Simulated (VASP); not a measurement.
**KBr: single point with HSE06**

KBr:

```
K Br
1.0
     0.00000    3.68830    3.68830
     3.68830    0.00000    3.68830
     3.68830    3.68830    0.00000
K Br
1 1
Direct
  0.00000 0.00000 0.00000
  0.25000 0.25000 0.25000
```

| Property | Result |
| --- | --- |
| Program | VASP 6.6.1 |
| Task | single point |
| Functional | HSE06 |
| Potentials or basis | VASP PAW PBE potentials, release 64 (K_sv, Br) |
| Cutoff | 520 eV |
| k mesh | 4 × 4 × 4 |
| Occupations | gaussian, width 0.01 eV |
| Spin | no spin polarisation |
| Dipole correction | no |
| Grid for exact exchange (PRECFOCK) | Normal |
| Further INCAR settings | ALGO = Normal; EDIFF = 1e-07; NBANDS = 15 |
| Share of exact exchange | 0.25 |
| Screening parameter | 0.2079 1/Å |

```json
{"Pressure": "0.2 GPa", "Band gap on the k mesh": "5.39 eV (least direct gap 5.40 eV)"}
```

Levels at points of the mesh, in eV from the valence-band top:
```tsv
k point	band 6	band 7	band 8	band 9	band 10	band 11
(0.00, 0.00, 0.00)	-0.01	-0.01	-0.01	5.39	10.07	10.07
(0.50, 0.00, 0.00)	-0.40	0.00	0.00	7.69	8.15	9.52
(0.50, 0.50, 0.00)	-0.44	-0.02	-0.02	7.19	8.38	10.27
```

Wall time 9.8 min on 1 thread of Intel(R) Xeon(R) Platinum 8488C (Sapphire Rapids) (shared host), peak memory 0.36 GiB.

Caveat: the structure was generated, so it needn't be the stable form of KBr; the PAW data sets were made with another functional, which shifts forces and pressure a little. A k mesh can miss the band edges.
